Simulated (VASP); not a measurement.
# SnO in VASP: single point with PBE+D3(BJ)

Aim: the single point of SnO with PBE+D3(BJ).

Program: VASP 6.6.1. These are calculated values, not measurements. Logs are shortened: lines on timing, memory, paths and dates and some standing lists are left out, and cuts for length are marked.

**1. The cell of the first run**

The cell holds a slab with vacuum, 8 atoms: a = 3.821 Å, b = 3.821 Å, c = 22.228 Å, α = 90.00°, β = 90.00°, γ = 90.00°.

**2. Single point, PBE+D3(BJ) (layers slid over each other)**

The input, INCAR:

```
PREC = Accurate ; ENCUT = 1000
EDIFF = 1E-6 ; ISMEAR = 0
SIGMA = 0.05 ; LREAL = F
LASPH = T ; NELM = 120
ALGO = Normal ; ISIF = 2
LWAVE = F ; LCHARG = F
LDIPOL = T ; IDIPOL = 3
DIPOL = 0.5 0.5 0.401 ; GGA = PE
IVDW = 12 ; NBANDS = 50
GGA_COMPAT = F ; NELMDL = -8
```

The input, KPOINTS:

```
regular mesh
0
Gamma
  7 7 1
```

The input, POSCAR:

```
SnO
1.0
    3.8206509079      0.0000053603      0.0000000000
   -0.0000052472      3.8206509079      0.0000000000
    0.0000000000      0.0000000000     22.2280089981
Sn O
4 4
Direct
    0.9998502662      0.9998502662      0.2024472817
    0.4998491692      0.4998491692      0.3087997895
    0.7498491692      0.8748491692      0.4932517573
    1.2498502662      1.3748502662      0.5996042650
    0.9998512723      0.4998508145      0.2556235141
    0.4998508145      0.9998512723      0.2556235141
    0.7498481630      1.3748486208      0.5464279896
    1.2498486208      0.8748481630      0.5464279896
```

Potentials or basis: VASP PAW PBE potentials, release 64 (Sn_d, O_h).

On the command line:

```console
$ cat potpaw_PBE.64/Sn_d/POTCAR potpaw_PBE.64/O_h/POTCAR > POTCAR
$ mpirun -np 1 vasp_std > vasp.out
```

OUTCAR:

```text
PREC = Accurate
   ENCUT = 1000
   EDIFF = 1E-6
   ISMEAR = 0
   LREAL = F
   LASPH = T
   NELM = 120
   ISIF = 2
   GGA = PE
   IVDW = 12
   NELMDL = -8
 IVDW          = 12

 ion  position               nearest neighbor table
   1  1.000  1.000  0.202-   5 2.25   6 2.25   5 2.25   6 2.25   2 3.59   2 3.59   2 3.59   2 3.59

   2  0.500  0.500  0.309-   6 2.25   5 2.25   6 2.25   5 2.25   1 3.59   1 3.59   1 3.59   1 3.59

   3  0.750  0.875  0.493-   7 2.25   8 2.25   7 2.25   8 2.25   4 3.59   4 3.59   4 3.59   4 3.59

   4  0.250  0.375  0.600-   8 2.25   7 2.25   8 2.25   7 2.25   3 3.59   3 3.59   3 3.59   3 3.59

   5  1.000  0.500  0.256-   2 2.25   1 2.25   1 2.25   2 2.25
   6  0.500  1.000  0.256-   2 2.25   1 2.25   1 2.25   2 2.25
   7  0.750  0.375  0.546-   4 2.25   3 2.25   3 2.25   4 2.25
   8  0.250  0.875  0.546-   4 2.25   3 2.25   3 2.25   4 2.25

  LATTYP: Found a simple tetragonal cell.
 ALAT       =     3.8206509079
 C/A-ratio  =     5.8178591905

  Lattice vectors:

 A1 = (   3.8206509079,   0.0000053603,   0.0000000000)
 A2 = (  -0.0000052472,   3.8206509079,   0.0000000000)
 A3 = (   0.0000000000,   0.0000000000,  22.2280089981)

Analysis of symmetry for initial positions (statically):
=====================================================================
 Subroutine PRICEL returns:
 Original cell was already a primitive cell.

 Routine SETGRP: Setting up the symmetry group for a
 simple tetragonal supercell.

 Subroutine GETGRP returns: Found  2 space group operations
 (whereof  1 operations were pure point group operations)
 out of a pool of 16 trial point group operations.

The static configuration has the point symmetry C_1 .
 The point group associated with its full space group is S_2 .

Analysis of symmetry for dynamics (positions and initial velocities):
=====================================================================
 Subroutine PRICEL returns:
 Original cell was already a primitive cell.

 Routine SETGRP: Setting up the symmetry group for a
 simple tetragonal supercell.

 Subroutine GETGRP returns: Found  2 space group operations
 (whereof  1 operations were pure point group operations)
 out of a pool of 16 trial point group operations.

The dynamic configuration has the point symmetry C_1 .
 The point group associated with its full space group is S_2 .

 Subroutine INISYM returns: Found  2 space group operations
 (whereof  1 operations are pure point group operations),
 and found     1 'primitive' translations

----------------------------------------------------------------------------------------

                                     Primitive cell

  volume of cell :     324.4705

  direct lattice vectors                    reciprocal lattice vectors
     3.820650908  0.000005360  0.000000000     0.261735506  0.000000359  0.000000000
    -0.000005247  3.820650908  0.000000000    -0.000000367  0.261735506  0.000000000
     0.000000000  0.000000000 22.228008998     0.000000000  0.000000000  0.044988285

  length of vectors
     3.820650908  3.820650908 22.228008998     0.261735506  0.261735506  0.044988285

  position of ions in fractional coordinates (direct lattice)
     0.999850266  0.999850266  0.202447282
     0.499849169  0.499849169  0.308799790
     0.749849169  0.874849169  0.493251757
     0.249850266  0.374850266  0.599604265
     0.999851272  0.499850815  0.255623514
     0.499850815  0.999851272  0.255623514
     0.749848163  0.374848621  0.546427990
     0.249848621  0.874848163  0.546427990

  ion indices of the primitive-cell ions
   primitive index   ion index
                 1           1
                 2           2
                 3           3
                 4           4
                 5           5
                 6           6
                 7           7
                 8           8

----------------------------------------------------------------------------------------

 KPOINTS: regular mesh

Automatic generation of k-mesh.
 Grid dimensions read from file:
 generate k-points for:    7    7    1

 Generating k-lattice:

  Cartesian coordinates                     Fractional coordinates (reciprocal lattice)
     0.037390787  0.000000051  0.000000000     0.142857143  0.000000000  0.000000000
    -0.000000052  0.037390787  0.000000000     0.000000000  0.142857143  0.000000000
     0.000000000  0.000000000  0.044988285     0.000000000  0.000000000  1.000000000

  Length of vectors
     0.037390787  0.037390787  0.044988285

  Shift w.r.t. Gamma in fractional coordinates (k-lattice)
     0.000000000  0.000000000  0.000000000

 Subroutine IBZKPT returns following result:
 ===========================================

 Found     25 irreducible k-points:

 Following reciprocal coordinates:
            Coordinates               Weight
  0.000000  0.000000  0.000000      1.000000
  0.142857  0.000000  0.000000      2.000000
 -0.000000  0.142857  0.000000      2.000000
  0.285714  0.000000  0.000000      2.000000
 -0.000000  0.285714  0.000000      2.000000
  0.428571  0.000000  0.000000      2.000000
[... 16 lines left out ...]
  0.285714  0.428571  0.000000      2.000000
  0.428571  0.428571  0.000000      2.000000
   k-points           NKPTS =     25   k-points in BZ     NKDIM =     25   number of bands    NBANDS=     50
   number of dos      NEDOS =    301   number of ions     NIONS =      8
   total plane-waves  NPLWV = 384000
   dimension x,y,z NGX =    40 NGY =   40 NGZ =  240
   dimension x,y,z NGXF=    80 NGYF=   80 NGZF=  480
   ions per type =               4   4
   NGX,Y,Z   is equivalent  to a cutoff of  17.40, 17.40, 17.95 a.u.
   NGXF,Y,Z  is equivalent  to a cutoff of  34.81, 34.81, 35.90 a.u.
 SYSTEM =  unknown system
   PREC   = accura    normal or accurate (medium, high low for compatibility)
   ISTART =      0    job   : 0-new  1-cont  2-samecut
   ICHARG =      2    charge: 1-file 2-atom 10-const
   ISPIN  =      1    spin polarized calculation?
   LNONCOLLINEAR =      F non collinear calculations
   LSORBIT =      F    spin-orbit coupling
   LASPH  =      T    aspherical Exc in radial PAW
   ENCUT  = 1000.0 eV  73.50 Ry    8.57 a.u.   9.85  9.85 57.31*2*pi/ulx,y,z
   NELM   =    120;   NELMIN=  2; NELMDL= -8     # of ELM steps
   EDIFF  = 0.1E-05   stopping-criterion for ELM
   LREAL  =      F    real-space projection
   EDIFFG = 0.1E-04   stopping-criterion for IOM
   NSW    =      0    number of steps for IOM
   IBRION =     -1    ionic relax: 0-MD 1-quasi-New 2-CG
   NFREE  =      0    steps in history (QN), initial steepest desc. (CG)
   ISIF   =      2    stress and relaxation
   ISYM   =      2    0-nonsym 1-usesym 2-fastsym
   POTIM  = 0.5000    time-step for ionic-motion
   TEBEG  =    0.0;   TEEND  =   0.0 temperature during run
   PSTRESS=    0.0 pullay stress
   NELECT =      80.0000    total number of electrons
   NUPDOWN=      -1.0000    fix difference up-down
   EMIN   =  10.00;   EMAX   =-10.00  energy-range for DOS
   EFERMI =   0.00;   METHOD = LEGACY
   ISMEAR =     0;   SIGMA  =   0.05  broadening in eV -4-tet -1-fermi 0-gaus
   EFERMI_NEDOS =   21; number of points for ismear=-14 and -15
   IALGO  =     38    algorithm
   IMIX   =      4    mixing-type and parameters
     AMIX     =   0.40;   BMIX     =  1.00
     AMIX_MAG =   1.60;   BMIX_MAG =  1.00
  volume/ion in A,a.u.               =      40.56       273.70
  Fermi-wavevector in a.u.,A,eV,Ry     =   1.026549  1.939897 14.337861  1.053803
  Thomas-Fermi vector in A             =   2.160448
   LORBIT       =      0    0 simple, 1 ext, 2 COOP (PROOUT), +10 PAW based schemes
   GGA     = PE    functional components
   LHFCALC =     F    Hartree Fock is set to
   AEXX    =    0.0000 exact exchange contribution
   IVDW    =    12    specifies the selected vdW correction
   LEPSILON=     F    determine dielectric tensor
   LRPA    =     F    only Hartree local field effects (RPA)
 non-spin polarized calculation
 Gauss-broadening in eV      SIGMA  =   0.05
  energy-cutoff  :     1000.00
  volume of cell :      324.47
 maximum number of plane-waves:     23360
   NGX = 19   NGY = 19   NGZ =115

 dipolmoment           0.000000      0.000000     -0.000001 electrons x Angstroem

 number of electron      79.9999988 magnetization

 dipolmoment           0.000000      0.000000      0.000009 electrons x Angstroem

 Free energy of the ion-electron system (eV)
  ---------------------------------------------------
  ext. energy  EPLUGINS =         0.00000000
  ---------------------------------------------------
  free energy    TOTEN  =       -45.21071665 eV

  energy without entropy =      -45.21071665  energy(sigma->0) =      -45.21071665

 E-fermi :   0.1302     XC(G=0):  -5.3131

 val. band max:       -0.1045738022   @ k =  -0.1429   0.1429   0.0000
 cond. band min:       2.4277803709   @ k =   0.0000   0.0000   0.0000
 fundamental gap:      2.5323541730
 Fermi energy:         0.1301930600

 k-point     1 :       0.0000    0.0000    0.0000
  band No.  band energies     occupation
      1     -20.9625      2.00000
      2     -20.9625      2.00000
      3     -20.6035      2.00000
      4     -20.6034      2.00000
      5     -20.5655      2.00000
      6     -20.5654      2.00000
[... 42 lines left out ...]
     49       5.2658      0.00000
     50       5.3098      0.00000

 k-point     2 :       0.1429    0.0000    0.0000
  band No.  band energies     occupation
      1     -20.9536      2.00000
      2     -20.9535      2.00000
      3     -20.6040      2.00000
      4     -20.6039      2.00000
      5     -20.5673      2.00000
      6     -20.5669      2.00000
[... 1158 lines left out ...]
 k-point    24 :       0.4286    0.4286    0.0000
  band No.  band energies     occupation
      1     -20.9034      2.00000
      2     -20.9030      2.00000
      3     -20.8894      2.00000
      4     -20.8890      2.00000
      5     -20.5701      2.00000
      6     -20.5700      2.00000
[... 42 lines left out ...]
     49       6.0543      0.00000
     50       6.4570      0.00000

 [... further k-points ...]

------------------------ aborting loop because EDIFF is reached ----------------------------------------

 vacuum level on the upper side and lower side of the slab       (xc-potential included)        -0.145        -0.144

 Edisp (eV)   -1.24671

 E8    (eV) :    -0.5515

  FORCE on cell =-STRESS in cart. coord.  units (eV):
  Direction    XX          YY          ZZ          XY          YZ          ZX
  --------------------------------------------------------------------------------------
  -------------------------------------------------------------------------------------
  Total       0.19118     0.22325    -0.19094     0.02293     0.16007     0.17846
  in kB       0.94399     1.10235    -0.94282     0.11322     0.79041     0.88122
  external pressure =        0.37 kB  Pullay stress =        0.00 kB

 VOLUME and BASIS-vectors are now :
 -----------------------------------------------------------------------------
  energy-cutoff  :     1000.00
  volume of cell :      324.47
      direct lattice vectors                 reciprocal lattice vectors
     3.820650908  0.000005360  0.000000000     0.261735506  0.000000359  0.000000000
    -0.000005247  3.820650908  0.000000000    -0.000000367  0.261735506  0.000000000
     0.000000000  0.000000000 22.228008998     0.000000000  0.000000000  0.044988285

 POSITION                                       TOTAL-FORCE (eV/Angst)
 -----------------------------------------------------------------------------------
      3.82007      3.82008      4.50000        -0.003495     -0.003104     -0.059289
      1.90975      1.90975      6.86400        -0.015203     -0.015990      0.131301
      2.86491      3.34250     10.96400         0.015203      0.015990     -0.131301
      0.95459      1.43217     13.32801         0.003495      0.003104      0.059289
      3.82008      1.90976      5.68200        -0.020152      0.006152      0.009407
      1.90975      3.82009      5.68200         0.007040     -0.016524      0.009008
      2.86491      1.43217     12.14601        -0.007040      0.016524     -0.009008
      0.95458      3.34249     12.14601         0.020152     -0.006152     -0.009407
 -----------------------------------------------------------------------------------
    total drift:                                0.020284      0.020270      0.005201

  FREE ENERGIE OF THE ION-ELECTRON SYSTEM (eV)
  ---------------------------------------------------
  free  energy   TOTEN  =       -46.4574280667 eV

  energy  without entropy=      -46.4574280667  energy(sigma->0) =      -46.45742807

 vacuum level on the upper side and lower side of the slab         4.892         4.894
```

Wall time 16 min (1 thread of AMD EPYC 9R45 (Zen 5), shared host); peak memory 1.2 GiB.

What came out:

```yaml
Free_energy: -46.4574 eV
Largest_force: 0.133 eV/Å
Band_gap_on_the_k_mesh: 2.53 eV (least direct gap 2.56 eV)
Dispersion_energy_per_atom: -0.156 eV
```

Forces on the atoms (eV/Å):
```
Sn  -0.003 -0.003 -0.059
Sn  -0.015 -0.016  0.131
Sn   0.015  0.016 -0.131
Sn   0.003  0.003  0.059
O   -0.020  0.006  0.009
O    0.007 -0.017  0.009
O   -0.007  0.017 -0.009
O    0.020 -0.006 -0.009
```

Caveat: the cell differs from its parent crystal (layers slid over each other); spin-orbit coupling is left out, which moves the levels of the heavy elements.
